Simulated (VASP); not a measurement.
# SiF5 (P4/mmm) in VASP: further runs

Runs on SiF5. Level: PBE. Tasks: single point.

Program: VASP 6.6.1. These are calculated values, not measurements. Logs are shortened: lines on timing, memory, paths and dates and some standing lists are left out, and cuts for length are marked.

## (1) The cell of the first run

The structure is tetragonal, space group P4/mmm (No. 123). The conventional cell has a = 2.856 Å, b = 2.856 Å, c = 8.958 Å, α = 90.00°, β = 90.00°, γ = 90.00°. Si (site symmetry 4/mmm) has 8 F at 2.32 Å and 4 Si at 2.86 Å within 3.1 Å. Within 3.1 Å of F (site symmetry 4mm) lie 13 F at 2.34 to 2.95 Å. F (site symmetry 4mm) has 9 F at 2.29 to 2.95 Å and 4 Si at 2.32 Å within 3.0 Å. Within 3.1 Å of F (site symmetry 4/mmm) lie 12 F at 2.34 to 2.86 Å.

The cell was generated, and may not be a known phase.

## (2) Single point, PBE

INCAR

```
PREC = Accurate ; ENCUT = 600
EDIFF = 1E-6 ; ISMEAR = 0
SIGMA = 0.2 ; LREAL = False
LASPH = True ; NELM = 120
ALGO = Normal ; ISIF = 2
LWAVE = False ; LCHARG = True
GGA = PE ; LELF = True
LVHAR = True ; NBANDS = 28
GGA_COMPAT = False
```

KPOINTS

```
regular mesh
0
Gamma
  6 6 2
```

POSCAR

```
SiF5
1.0
    2.8559218699      0.0000000000      0.0000000000
    0.0000000000      2.8559218699      0.0000000000
    0.0000000000      0.0000000000      8.9576081741
Si F
1 5
Direct
    0.5000000000      0.5000000000      0.0000000000
    0.5000000000      0.5000000000      0.3683654020
    0.5000000000      0.5000000000      0.6316345980
    0.0000000000      0.0000000000      0.1276729152
    0.0000000000      0.0000000000      0.8723270848
    0.0000000000      0.0000000000      0.5000000000
```

Potentials or basis: VASP PAW PBE potentials, release 64 (Si, F).

Run with:

```bash
$ cat potpaw_PBE.64/Si/POTCAR potpaw_PBE.64/F/POTCAR > POTCAR
$ mpirun -np 1 vasp_std > vasp.out
```

OUTCAR:

```text
PREC = Accurate
   ENCUT = 600
   EDIFF = 1E-6
   ISMEAR = 0
   LREAL = False
   LASPH = True
   NELM = 120
   ISIF = 2
   GGA = PE

 ion  position               nearest neighbor table
   1  0.500  0.500  0.000-   4 2.32   5 2.32   4 2.32   5 2.32   4 2.32   5 2.32   4 2.32   5 2.32

   2  0.500  0.500  0.368-
   3  0.500  0.500  0.632-
   4  0.000  0.000  0.128-   1 2.32   1 2.32   1 2.32   1 2.32
   5  0.000  0.000  0.872-   1 2.32   1 2.32   1 2.32   1 2.32
   6  0.000  0.000  0.500-

  LATTYP: Found a simple tetragonal cell.
 ALAT       =     2.8559218699
 C/A-ratio  =     3.1365032316

  Lattice vectors:

 A1 = (   2.8559218699,   0.0000000000,   0.0000000000)
 A2 = (   0.0000000000,   2.8559218699,   0.0000000000)
 A3 = (   0.0000000000,   0.0000000000,   8.9576081741)

Analysis of symmetry for initial positions (statically):
=====================================================================
 Subroutine PRICEL returns:
 Original cell was already a primitive cell.

 Routine SETGRP: Setting up the symmetry group for a
 simple tetragonal supercell.

 Subroutine GETGRP returns: Found 16 space group operations
 (whereof 16 operations were pure point group operations)
 out of a pool of 16 trial point group operations.

The static configuration has the point symmetry D_4h.

Analysis of symmetry for dynamics (positions and initial velocities):
=====================================================================
 Subroutine PRICEL returns:
 Original cell was already a primitive cell.

 Routine SETGRP: Setting up the symmetry group for a
 simple tetragonal supercell.

 Subroutine GETGRP returns: Found 16 space group operations
 (whereof 16 operations were pure point group operations)
 out of a pool of 16 trial point group operations.

The dynamic configuration has the point symmetry D_4h.

 Subroutine INISYM returns: Found 16 space group operations
 (whereof 16 operations are pure point group operations),
 and found     1 'primitive' translations

----------------------------------------------------------------------------------------

                                     Primitive cell

  volume of cell :      73.0608

  direct lattice vectors                    reciprocal lattice vectors
     2.855921870  0.000000000  0.000000000     0.350149635  0.000000000  0.000000000
     0.000000000  2.855921870  0.000000000     0.000000000  0.350149635  0.000000000
     0.000000000  0.000000000  8.957608174     0.000000000  0.000000000  0.111636944

  length of vectors
     2.855921870  2.855921870  8.957608174     0.350149635  0.350149635  0.111636944

  position of ions in fractional coordinates (direct lattice)
     0.500000000  0.500000000  0.000000000
     0.500000000  0.500000000  0.368365402
     0.500000000  0.500000000  0.631634598
     0.000000000  0.000000000  0.127672915
     0.000000000  0.000000000  0.872327085
     0.000000000  0.000000000  0.500000000

  ion indices of the primitive-cell ions
   primitive index   ion index
                 1           1
                 2           2
                 3           3
                 4           4
                 5           5
                 6           6

----------------------------------------------------------------------------------------

 KPOINTS: regular mesh

Automatic generation of k-mesh.
 Grid dimensions read from file:
 generate k-points for:    6    6    2

 Generating k-lattice:

  Cartesian coordinates                     Fractional coordinates (reciprocal lattice)
     0.058358272  0.000000000  0.000000000     0.166666667  0.000000000  0.000000000
     0.000000000  0.058358272  0.000000000     0.000000000  0.166666667  0.000000000
     0.000000000  0.000000000  0.055818472     0.000000000  0.000000000  0.500000000

  Length of vectors
     0.058358272  0.058358272  0.055818472

  Shift w.r.t. Gamma in fractional coordinates (k-lattice)
     0.000000000  0.000000000  0.000000000

 Subroutine IBZKPT returns following result:
 ===========================================

 Found     20 irreducible k-points:

 Following reciprocal coordinates:
            Coordinates               Weight
  0.000000  0.000000  0.000000      1.000000
  0.166667  0.000000  0.000000      4.000000
  0.333333  0.000000  0.000000      4.000000
  0.500000  0.000000  0.000000      2.000000
  0.166667  0.166667  0.000000      4.000000
  0.333333  0.166667  0.000000      8.000000
[... 12 lines left out ...]
  0.500000  0.333333  0.500000      4.000000
  0.500000  0.500000  0.500000      1.000000
   k-points           NKPTS =     20   k-points in BZ     NKDIM =     20   number of bands    NBANDS=     28
   number of dos      NEDOS =    301   number of ions     NIONS =      6
   total plane-waves  NPLWV =  41472
   dimension x,y,z NGX =    24 NGY =   24 NGZ =   72
   dimension x,y,z NGXF=    48 NGYF=   48 NGZF=  144
   ions per type =               1   5
   NGX,Y,Z   is equivalent  to a cutoff of  13.97, 13.97, 13.36 a.u.
   NGXF,Y,Z  is equivalent  to a cutoff of  27.94, 27.94, 26.73 a.u.
 SYSTEM =  unknown system
   PREC   = accura    normal or accurate (medium, high low for compatibility)
   ISTART =      0    job   : 0-new  1-cont  2-samecut
   ICHARG =      2    charge: 1-file 2-atom 10-const
   ISPIN  =      1    spin polarized calculation?
   LNONCOLLINEAR =      F non collinear calculations
   LSORBIT =      F    spin-orbit coupling
   LASPH  =      T    aspherical Exc in radial PAW
   ENCUT  =  600.0 eV  44.10 Ry    6.64 a.u.   5.70  5.70 17.89*2*pi/ulx,y,z
   NELM   =    120;   NELMIN=  2; NELMDL= -5     # of ELM steps
   EDIFF  = 0.1E-05   stopping-criterion for ELM
   LREAL  =      F    real-space projection
   EDIFFG = 0.1E-04   stopping-criterion for IOM
   NSW    =      0    number of steps for IOM
   IBRION =     -1    ionic relax: 0-MD 1-quasi-New 2-CG
   NFREE  =      0    steps in history (QN), initial steepest desc. (CG)
   ISIF   =      2    stress and relaxation
   ISYM   =      2    0-nonsym 1-usesym 2-fastsym
   POTIM  = 0.5000    time-step for ionic-motion
   TEBEG  =    0.0;   TEEND  =   0.0 temperature during run
   PSTRESS=    0.0 pullay stress
   NELECT =      39.0000    total number of electrons
   NUPDOWN=      -1.0000    fix difference up-down
   EMIN   =  10.00;   EMAX   =-10.00  energy-range for DOS
   EFERMI =   0.00;   METHOD = LEGACY
   ISMEAR =     0;   SIGMA  =   0.20  broadening in eV -4-tet -1-fermi 0-gaus
   EFERMI_NEDOS =   21; number of points for ismear=-14 and -15
   IALGO  =     38    algorithm
   IMIX   =      4    mixing-type and parameters
     AMIX     =   0.40;   BMIX     =  1.00
     AMIX_MAG =   1.60;   BMIX_MAG =  1.00
  volume/ion in A,a.u.               =      12.18        82.17
  Fermi-wavevector in a.u.,A,eV,Ry     =   1.328010  2.509576 23.995392  1.763612
  Thomas-Fermi vector in A             =   2.457280
   LORBIT       =      0    0 simple, 1 ext, 2 COOP (PROOUT), +10 PAW based schemes
   GGA     = PE    functional components
   LHFCALC =     F    Hartree Fock is set to
   AEXX    =    0.0000 exact exchange contribution
   IVDW    =     0    specifies the selected vdW correction
   LEPSILON=     F    determine dielectric tensor
   LRPA    =     F    only Hartree local field effects (RPA)
 non-spin polarized calculation
 Gauss-broadening in eV      SIGMA  =   0.20
  energy-cutoff  :      600.00
  volume of cell :       73.06
 maximum number of plane-waves:      2476
 NGX is ok and might be reduce to    24

 number of electron      39.0000007 magnetization

 Free energy of the ion-electron system (eV)
  ---------------------------------------------------
  ext. energy  EPLUGINS =         0.00000000
  ---------------------------------------------------
  free energy    TOTEN  =       -15.57905831 eV

  energy without entropy =      -15.37135973  energy(sigma->0) =      -15.47520902

 E-fermi :  -0.7649     XC(G=0):  -9.6443

 val. band max:       -0.7685362152   @ k =   0.1667   0.0000   0.0000
 cond. band min:      -0.7557166636   @ k =   0.1667   0.0000   0.0000
 fundamental gap:      0.0128195517
 Fermi energy:        -0.7648804748

 k-point     1 :       0.0000    0.0000    0.0000
  band No.  band energies     occupation
      1     -23.9489      2.00000
      2     -23.0752      2.00000
      3     -22.0468      2.00000
      4     -20.5645      2.00000
      5     -20.0451      2.00000
      6      -8.6219      2.00000
[... 20 lines left out ...]
     27      12.3403      0.00000
     28      12.5209      0.00000

 k-point     2 :       0.1667    0.0000    0.0000
  band No.  band energies     occupation
      1     -23.8531      2.00000
      2     -23.0148      2.00000
      3     -21.9008      2.00000
      4     -20.5227      2.00000
      5     -20.1450      2.00000
      6      -8.6920      2.00000
[... 20 lines left out ...]
     27      12.7333      0.00000
     28      13.1634      0.00000

 k-point     3 :       0.3333    0.0000    0.0000
  band No.  band energies     occupation
      1     -23.6525      2.00000
      2     -22.8905      2.00000
      3     -21.5165      2.00000
      4     -20.4384      2.00000
      5     -20.4376      2.00000
      6      -9.0917      2.00000
[... 20 lines left out ...]
     27      12.7721      0.00000
     28      14.0748      0.00000

 k-point     4 :       0.5000    0.0000    0.0000
  band No.  band energies     occupation
      1     -23.5472      2.00000
      2     -22.8265      2.00000
      3     -21.1578      2.00000
      4     -20.7526      2.00000
      5     -20.3944      2.00000
      6      -9.4017      2.00000
[... 454 lines left out ...]
     27      13.7135      0.00000
     28      14.2470      0.00000

 k-point    19 :       0.5000    0.3333    0.5000
  band No.  band energies     occupation
      1     -23.3317      2.00000
      2     -22.6718      2.00000
      3     -21.0296      2.00000
      4     -20.6129      2.00000
      5     -20.2838      2.00000
      6      -8.0095      2.00000
[... 20 lines left out ...]
     27      13.3436      0.00000
     28      13.8870      0.00000

 k-point    20 :       0.5000    0.5000    0.5000
  band No.  band energies     occupation
      1     -23.2566      2.00000
      2     -22.6185      2.00000
      3     -20.9858      2.00000
      4     -20.5651      2.00000
      5     -20.2461      2.00000
      6      -7.2142      2.00000
[... 20 lines left out ...]
     27      13.5151      0.00000
     28      14.3967      0.00000

------------------------ aborting loop because EDIFF is reached ----------------------------------------

  FORCE on cell =-STRESS in cart. coord.  units (eV):
  Direction    XX          YY          ZZ          XY          YZ          ZX
  --------------------------------------------------------------------------------------
  -------------------------------------------------------------------------------------
  Total       -0.1816763     -0.1816763     -0.3659316      0.0000000      0.0000000      0.0000000
  in kB       -3.9840443     -3.9840443     -8.0246439      0.0000000      0.0000000      0.0000000
  external PRESSURE =      -5.3309108 kB  Pullay stress =       0.0000000 kB

 VOLUME and BASIS-vectors are now :
 -----------------------------------------------------------------------------
  energy-cutoff  :      600.00
  volume of cell :       73.06
      direct lattice vectors                 reciprocal lattice vectors
     2.855921870  0.000000000  0.000000000     0.350149635  0.000000000  0.000000000
     0.000000000  2.855921870  0.000000000     0.000000000  0.350149635  0.000000000
     0.000000000  0.000000000  8.957608174     0.000000000  0.000000000  0.111636944

 POSITION                                       TOTAL-FORCE (eV/Angst)
 -----------------------------------------------------------------------------------
      1.42796      1.42796      0.00000         0.000000      0.000000      0.000000
      1.42796      1.42796      3.29967         0.000000     -0.000000     -0.033578
      1.42796      1.42796      5.65794         0.000000     -0.000000      0.033578
      0.00000      0.00000      1.14364        -0.000000      0.000000      0.073559
      0.00000      0.00000      7.81396         0.000000      0.000000     -0.073559
      0.00000      0.00000      4.47880         0.000000      0.000000      0.000000
 -----------------------------------------------------------------------------------
    total drift:                                0.000000      0.000000      0.000000

  FREE ENERGIE OF THE ION-ELECTRON SYSTEM (eV)
  ---------------------------------------------------
  free  energy   TOTEN  =       -15.5790583089 eV

  energy  without entropy=      -15.3713597276  energy(sigma->0) =      -15.47520902
```

It took 78 s on 1 thread of Intel Xeon (Emerald Rapids), shared host; peak memory 0.2 GiB.

Results:

```yaml
Free_energy: -15.5791 eV
Pressure: -0.5 GPa
Largest_force: 0.074 eV/Å
Band_gap_on_the_k_mesh: zero (an odd number of electrons rules out a gap without spin polarisation)
```

Forces in eV/Å, atoms in the order of the input:
```
Si   0.000  0.000  0.000
F    0.000  0.000 -0.034
F    0.000  0.000  0.034
F    0.000  0.000  0.074
F    0.000  0.000 -0.074
F    0.000  0.000  0.000
```

Levels at points of the mesh, in eV from the Fermi level:
```
           k point  band 15  band 16  band 17  band 18  band 19  band 20  band 21  band 22  band 23  band 24
(0.00, 0.00, 0.00)    -1.75    -1.39    -0.46    -0.46    -0.29     0.26     0.26     2.59     7.73     8.45
(0.50, 0.00, 0.00)    -1.03    -0.57    -0.35    -0.35    -0.26     0.11     0.34     2.11     5.89     8.00
(0.50, 0.50, 0.00)    -1.44    -1.42    -1.33    -1.33    -0.21     0.12     0.12     3.62     3.62     4.11
(0.00, 0.00, 0.50)    -1.73    -1.65    -0.46    -0.46    -0.06     0.26     0.26     2.49     7.73     8.45
(0.50, 0.00, 0.50)    -1.03    -0.57    -0.35    -0.33    -0.31     0.09     0.36     2.12     5.88     8.00
(0.50, 0.50, 0.50)    -1.56    -1.44    -1.35    -1.35    -0.11     0.12     0.12     3.62     3.62     4.08
```

Caveat: the k points lie up to 0.37 Å⁻¹ apart, too coarse for converged energies and pressures of a metal; an odd number of electrons without spin polarisation forces a metal; a magnetic or distorted state may lie lower.

## (3) Single point, PBE

This run uses another cell than the first one, of 19.15 Å³/atom.

INCAR

```
PREC = Accurate ; ENCUT = 600
EDIFF = 1E-6 ; ISMEAR = 0
SIGMA = 0.2 ; LREAL = False
LASPH = True ; NELM = 120
ALGO = Normal ; ISIF = 2
LWAVE = False ; LCHARG = False
GGA = PE ; NBANDS = 28
GGA_COMPAT = False
```

KPOINTS

```
Automatic mesh
0
Gamma
  4 4 4
```

POSCAR

```
SiF5
1.0
    4.5437103650      0.0000000000      0.0000000000
    0.0000000000      4.5437103650      0.0000000000
    0.0000000000      0.0000000000      5.5642219656
Si F
1 5
Direct
    0.5000000000      0.5000000000      0.0000000000
    0.0000000000      0.5000000000      0.5000000000
    0.5000000000      0.0000000000      0.5000000000
    0.0000000000      0.0000000000      0.5000000000
    0.5000000000      0.5000000000      0.7216897642
    0.5000000000      0.5000000000      0.2783102358
```

Potentials or basis: VASP PAW PBE potentials, release 64 (Si, F).

Run with:

```bash
$ cat potpaw_PBE.64/Si/POTCAR potpaw_PBE.64/F/POTCAR > POTCAR
$ mpirun -np 1 vasp_std > vasp.out
```

Wall time 51 s (1 thread of Intel Xeon 8481C, shared host); peak memory 0.25 GiB.

It converged, with:

```yaml
Free_energy: -17.6552 eV
Pressure: 0.3 GPa
Largest_force: 0.397 eV/Å
Band_gap_on_the_k_mesh: zero (an odd number of electrons rules out a gap without spin polarisation)
```

Forces in eV/Å, atoms in the order of the input:
```
Si   0.000  0.000  0.000
F    0.000  0.000  0.000
F    0.000  0.000  0.000
F    0.000  0.000  0.000
F    0.000  0.000 -0.397
F    0.000  0.000  0.397
```

Stress tensor (GPa, compression positive):
```
-0.38  0.00  0.00
 0.00 -0.38  0.00
 0.00  0.00  1.76
```

Levels at points of the mesh, in eV from the Fermi level:
```
           k point  band 17  band 18  band 19  band 20  band 21  band 22
(0.00, 0.00, 0.00)    -0.52    -0.52    -0.51     0.54     0.54     3.55
(0.50, 0.00, 0.00)    -0.86    -0.59    -0.54    -0.06     0.53     2.24
(0.50, 0.50, 0.00)    -0.91    -0.77    -0.77    -0.44     0.31     2.53
(0.00, 0.00, 0.50)    -0.49    -0.49     0.00     0.54     0.54     3.58
(0.50, 0.00, 0.50)    -0.55    -0.55    -0.53     0.12     0.53     2.38
(0.50, 0.50, 0.50)    -0.91    -0.78    -0.78    -0.44     0.27     2.62
```

Caveat: an odd number of electrons without spin polarisation forces a metal; a magnetic or distorted state may lie lower.
